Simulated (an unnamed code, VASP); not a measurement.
One calculation of CsPbI2Br, two programs

```xyz
5
Lattice="6.7190 0.0000 0.0000 0.0000 6.7190 0.0000 0.0000 0.0000 6.2536" Properties=species:S:1:pos:R:3 pbc="T T T"
Cs    3.3595    3.3595    3.1268
Pb    0.0000    0.0000    0.0000
I     0.0000    3.3595    0.0000
I     3.3595    0.0000    0.0000
Br    0.0000    0.0000    3.1268
```

Change from the starting cell: hydrostatic strain +5.6%.

Alike in both runs: task single point; functional PBE; k mesh 4 × 4 × 4; occupations fermi-dirac, width 0.02 eV; no spin polarisation.

|  | VASP | unnamed code |
| --- | --- | --- |
| version | VASP 6.6.1 | unnamed code |
| potentials or method | VASP PAW PBE potentials, release 64 (Cs_sv, Pb_d, I, Br) | plane waves, PAW |
| plane-wave cutoff (eV) | 520 | 420 |
| valence electrons in the cell | 44 | 64 |

```csv
,VASP,unnamed code,unnamed code less VASP
gap on the k mesh at the Fermi level (eV),1.82,1.82,-0.001
pressure (GPa),-1.5,-1.5,+0.01
"traceless stress, the component that is largest in VASP (GPa)",-0.08,-0.08,-0.005
```

With one functional, cell and mesh, what is left measures potentials, basis and numerics. VASP's potentials hold 44 valence electrons a cell and the unnamed code's 64, so a difference there can come from the potentials and not from the codes.

Spin-orbit coupling is off throughout.

How long it took:

- unnamed code: 5 s of wall time on 4 threads of an Arm Neoverse V1, started by `dft run input.yaml --threads 4 --pin off --max-ram 4608MiB --backend cpu --events-out ev --progress --plain --runs-dir out`.

Each time is that of a single run on a shared host, so it is rough. A run may also have computed things that aren't shown. The unnamed code was a development build.
